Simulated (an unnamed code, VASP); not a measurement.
Sb in VASP and in the unnamed code

```
Sb
1.0
     2.17063    1.25321    3.86821
    -2.17063    1.25321    3.86821
     0.00000   -2.50643    3.86821
Sb
2
Direct
  0.23137 0.23137 0.23137
  0.76863 0.76863 0.76863
```

Alike in both runs: functional r2SCAN; k mesh 12 × 12 × 12; occupations gaussian, width 0.1 eV; no spin polarisation.

The unnamed code relaxed the structure, and its values are those at the end. VASP's run is a single point on that final structure, the one shown.

|  | VASP | unnamed code |
| --- | --- | --- |
| version | VASP 6.6.1 | unnamed code |
| potentials or method | VASP PAW PBE potentials, release 64 (Sb) | scalar-relativistic, plane waves, PAW |
| plane-wave cutoff (eV) | 520 | 500 |
| valence electrons in the cell | 10 | 30 |

The unnamed code gave:

* gap on the k mesh at the Fermi level (eV): none
* pressure (GPa): 0.0
* rms of the force components (eV/Å): 0.003

Q: Estimate VASP's values.

A: gap on the k mesh at the Fermi level (eV): none; pressure (GPa): 0.1; rms of the force components (eV/Å): 0.035.

VASP's potentials were made for PBE, not for r2SCAN. A gap of «none» marks a metal or a gap that the smearing closes. VASP's potentials hold 10 valence electrons a cell and the unnamed code's 30, so a difference there can come from the potentials and not from the codes.

Neither program's run includes spin-orbit coupling.

Run times:

- unnamed code: 64 s of wall time on 2 threads of an AMD EPYC 7R13 (Zen 3), started by `dft run input.yaml --threads 2 --pin off --max-ram 5120MiB --backend cpu --events-out ev --progress --plain --runs-dir out`.

Each run was timed once on a host shared with other jobs, which can slow it. The unnamed code's time covers its whole relaxation, of 6 steps. The unnamed code was a development build.
